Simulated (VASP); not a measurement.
# La (P6_3/mmc) in VASP: notebook, part 2 of 2

VASP 6.6.1. The steps go on from the part before.

## Step 3: Single point, LDA

The input, INCAR:

```
SYSTEM = La
  ALGO = Normal
  EDIFF = 1E-6
  ENCUT = 520
  ISIF = 2
  ISMEAR = 1
  LASPH = .TRUE.
  LCHARG = .FALSE.
  LREAL = .FALSE.
  LWAVE = .FALSE.
  NBANDS = 30
  NELM = 100
  PREC = Accurate
  SIGMA = 1.0
```

The input, KPOINTS:

```
k-points
0
G
  10 10 3
  0 0 0
```

The input, POSCAR:

```
La
1.0
    3.5996230182      0.0000000000      0.0000000000
   -1.7998115091      3.1173649778      0.0000000000
    0.0000000000      0.0000000000     11.5524372057
La
4
Direct
    0.0000000000      1.0000000000      0.0000000000
    1.0000000000      1.0000000000      0.5000000000
    0.3333333333      0.6666666667      0.7500000000
    0.6666666667      0.3333333333      0.2500000000
```

Potentials or basis: VASP PAW LDA potentials, release 64 (La).

Command:

```sh
> cat potpaw_LDA.64/La/POTCAR > POTCAR
> mpirun -np 1 vasp_std > vasp.out
```

OUTCAR:

```text
SYSTEM = La
   EDIFF = 1E-6
   ENCUT = 520
   ISIF = 2
   ISMEAR = 1
   LASPH = .TRUE.
   LREAL = .FALSE.
   NELM = 100
   PREC = Accurate

 ion  position               nearest neighbor table
   1  0.000  0.000  0.000-   3 3.56   4 3.56   3 3.56   4 3.56   4 3.56   3 3.56
   2  0.000  0.000  0.500-   3 3.56   4 3.56   3 3.56   4 3.56   4 3.56   3 3.56
   3  0.333  0.667  0.750-   1 3.56   2 3.56   1 3.56   2 3.56   1 3.56   2 3.56
   4  0.667  0.333  0.250-   1 3.56   2 3.56   1 3.56   2 3.56   1 3.56   2 3.56

  LATTYP: Found a hexagonal cell.
 ALAT       =     3.5996230182
 C/A-ratio  =     3.2093464086

  Lattice vectors:

 A1 = (   3.5996230182,   0.0000000000,   0.0000000000)
 A2 = (  -1.7998115091,   3.1173649778,   0.0000000000)
 A3 = (   0.0000000000,   0.0000000000,  11.5524372057)

Analysis of symmetry for initial positions (statically):
=====================================================================
 Subroutine PRICEL returns:
 Original cell was already a primitive cell.

 Routine SETGRP: Setting up the symmetry group for a
 hexagonal supercell.

 Subroutine GETGRP returns: Found 24 space group operations
 (whereof 12 operations were pure point group operations)
 out of a pool of 24 trial point group operations.

The static configuration has the point symmetry D_3d.
 The point group associated with its full space group is D_6h.

Analysis of symmetry for dynamics (positions and initial velocities):
=====================================================================
 Subroutine PRICEL returns:
 Original cell was already a primitive cell.

 Routine SETGRP: Setting up the symmetry group for a
 hexagonal supercell.

 Subroutine GETGRP returns: Found 24 space group operations
 (whereof 12 operations were pure point group operations)
 out of a pool of 24 trial point group operations.

The dynamic configuration has the point symmetry D_3d.
 The point group associated with its full space group is D_6h.

 Subroutine INISYM returns: Found 24 space group operations
[... 121 lines left out ...]
     AMIX_MAG =   1.60;   BMIX_MAG =  1.00
  volume/ion in A,a.u.               =      32.41       218.70
  Fermi-wavevector in a.u.,A,eV,Ry     =   1.141965  2.158002 17.743154  1.304085
  Thomas-Fermi vector in A             =   2.278664
   LORBIT       =      0    0 simple, 1 ext, 2 COOP (PROOUT), +10 PAW based schemes
   GGA     = CA    functional components
   LHFCALC =     F    Hartree Fock is set to
   AEXX    =    0.0000 exact exchange contribution
   IVDW    =     0    specifies the selected vdW correction
   LEPSILON=     F    determine dielectric tensor
   LRPA    =     F    only Hartree local field effects (RPA)
 non-spin polarized calculation
 Methfessel and Paxton  Order N= 1 SIGMA  =   1.00
  energy-cutoff  :      520.00
  volume of cell :      129.63
 maximum number of plane-waves:      3523
 NGX is ok and might be reduce to    28

 number of electron      44.0000002 magnetization

 Free energy of the ion-electron system (eV)
  ---------------------------------------------------
  ext. energy  EPLUGINS =         0.00000000
  ---------------------------------------------------
  free energy    TOTEN  =       -22.26276805 eV

  energy without entropy =      -22.43926496  energy(sigma->0) =      -22.32160035

 E-fermi :   9.0394     XC(G=0): -10.3317

 val. band max:        9.0249971936   @ k =   0.1000   0.1000   0.3333
 cond. band min:       9.0782706038   @ k =   0.3000   0.2000   0.0000
 fundamental gap:      0.0532734102
 Fermi energy:         9.0393611992

 k-point     1 :       0.0000    0.0000    0.0000
  band No.  band energies     occupation
      1     -23.6115      2.00000
      2     -23.4513      2.00000
      3     -23.4233      2.00000
      4     -23.2533      2.00000
      5      -8.3281      2.00000
      6      -7.3679      2.00000
[... 781 lines left out ...]
     29      10.7979     -0.03215
     30      10.8142     -0.03083

 [... further k-points ...]

------------------------ aborting loop because EDIFF is reached ----------------------------------------

  FORCE on cell =-STRESS in cart. coord.  units (eV):
  Direction    XX          YY          ZZ          XY          YZ          ZX
  --------------------------------------------------------------------------------------
  -------------------------------------------------------------------------------------
  Total       -0.3955248     -0.3955248     -0.0193571      0.0000000      0.0000000      0.0000000
  in kB       -4.8883923     -4.8883923     -0.2392388      0.0000000      0.0000000      0.0000000
  external PRESSURE =      -3.3386745 kB  Pullay stress =       0.0000000 kB

 VOLUME and BASIS-vectors are now :
 -----------------------------------------------------------------------------
  energy-cutoff  :      520.00
  volume of cell :      129.63
      direct lattice vectors                 reciprocal lattice vectors
     3.599623018  0.000000000  0.000000000     0.277806869  0.160391871  0.000000000
    -1.799811509  3.117364978  0.000000000     0.000000000  0.320783741  0.000000000
     0.000000000  0.000000000 11.552437206     0.000000000  0.000000000  0.086561821

 POSITION                                       TOTAL-FORCE (eV/Angst)
 -----------------------------------------------------------------------------------
      0.00000      0.00000      0.00000         0.000000      0.000000     -0.000000
      0.00000      0.00000      5.77622         0.000000      0.000000     -0.000000
     -0.00000      2.07824      8.66433        -0.000000      0.000000     -0.000000
      1.79981      1.03912      2.88811         0.000000     -0.000000      0.000000
 -----------------------------------------------------------------------------------
    total drift:                                0.000000      0.000000      0.000000

  FREE ENERGIE OF THE ION-ELECTRON SYSTEM (eV)
  ---------------------------------------------------
  free  energy   TOTEN  =       -22.2627680521 eV

  energy  without entropy=      -22.4392649578  energy(sigma->0) =      -22.32160035
```

stdout:

```text
POSCAR found type information on POSCAR La
 POSCAR found :  1 types and       4 ions
 scaLAPACK will be used
 LDA part: xc-table for (Slater(with rela. corr.)+CA(PZ))
 , standard interpolation
 POSCAR, INCAR and KPOINTS ok, starting setup
 FFT: planning ... GRIDC
 FFT: planning ... GRID_SOFT
 FFT: planning ... GRID
 WAVECAR not read
 entering main loop
 -----------------------------------------------------------------------------
|                                                                             |
|                                                                             |
|     Your highest band is occupied at some k-points! Unless you are          |
|     performing a calculation for an insulator or semiconductor, without     |
|     unoccupied bands, you have included TOO FEW BANDS!! Please increase     |
|     the parameter NBANDS in file INCAR to ensure that the highest band      |
|     is unoccupied at all k-points. It is always recommended to include      |
|     a few unoccupied bands to accelerate the convergence of                 |
|     molecular-dynamics runs (even for insulators or semiconductors),        |
|     since the presence of unoccupied bands improves wavefunction            |
|     prediction and helps to suppress 'band-crossings'.                      |
|                                                                             |
 -----------------------------------------------------------------------------
```

Wall time 13 min (1 thread of Intel Xeon 8259CL, shared host); peak memory 0.28 GiB.

What came out:

```
Free energy            : -22.2628 eV
Pressure               : -0.3 GPa
Band gap on the k mesh : zero (bands 22 and 23 overlap by 1.10 eV)
```

Stress tensor (GPa, compression positive):
```
-0.49  0.00  0.00
 0.00 -0.49  0.00
 0.00  0.00 -0.02
```

Caveat: the highest band is partly filled, so the run has too few bands; so wide a smearing shifts energies and pressures; spin-orbit coupling is left out, which moves the levels of the heavy elements.

## Step 4: Single point, LDA

The input, INCAR:

```
SYSTEM = La
ALGO = Normal
EDIFF = 1E-6
ENCUT = 520
ISIF = 2
ISMEAR = 1
LASPH = .True.
LCHARG = .True.
LELF = .True.
LREAL = .False.
LVHAR = .True.
LWAVE = .False.
NBANDS = 30
NELM = 60
PREC = Accurate
SIGMA = 0.01
```

The input, KPOINTS:

```
k-points
0
Gamma
  10 10 3
  0 0 0
```

POSCAR is that of step 3.

Command:

```sh
> cat potpaw_LDA.64/La/POTCAR > POTCAR
> mpirun -np 1 vasp_std > vasp.out
```

It took 3.7 min on 1 thread of Intel Xeon 8259CL, shared host; peak memory 0.27 GiB.

The run converged. Its results:

```yaml
Free_energy: -22.3060 eV
Pressure: -0.1 GPa
Band_gap_on_the_k_mesh: zero (bands 22 and 23 overlap by 1.10 eV)
```

Levels at points of the mesh, in eV from the Fermi level:
| k point | band 18 | band 19 | band 20 | band 21 | band 22 | band 23 | band 24 | band 25 | band 26 | band 27 |
| --- | --- | --- | --- | --- | --- | --- | --- | --- | --- | --- |
| (0.00, 0.00, 0.00) | -1.99 | -1.76 | -1.75 | 0.56 | 0.73 | 1.18 | 1.21 | 1.22 | 1.23 | 1.30 |
| (0.50, 0.00, 0.00) | -2.15 | -1.88 | -1.29 | -0.90 | -0.32 | -0.25 | 0.44 | 1.08 | 1.14 | 1.39 |

Caveat: spin-orbit coupling is left out, which moves the levels of the heavy elements.

## Step 5: Overview

| smearing | gap on the mesh (eV) | pressure (GPa) |
| --- | --- | --- |
| methfessel-paxton 0.6 eV | none | -0.2 |
| methfessel-paxton 1 eV | none | -0.3 |
| methfessel-paxton 0.01 eV | none | -0.1 |

Alike in all rows: task single point; level LDA; potentials or basis VASP PAW LDA potentials, release 64 (La); no spin polarisation; cell as given; k mesh 10 × 10 × 3; cutoff (eV) 520.

Caveats: spin-orbit coupling is left out, which moves the levels of the heavy elements; so wide a smearing shifts energies and pressures (at least some runs); the highest band is partly filled, so the run has too few bands (at least some runs).

Absolute energies hang on the potentials; compare differences alone.

The gap in the log of VASP goes by the Fermi energy; the results here count the filled bands.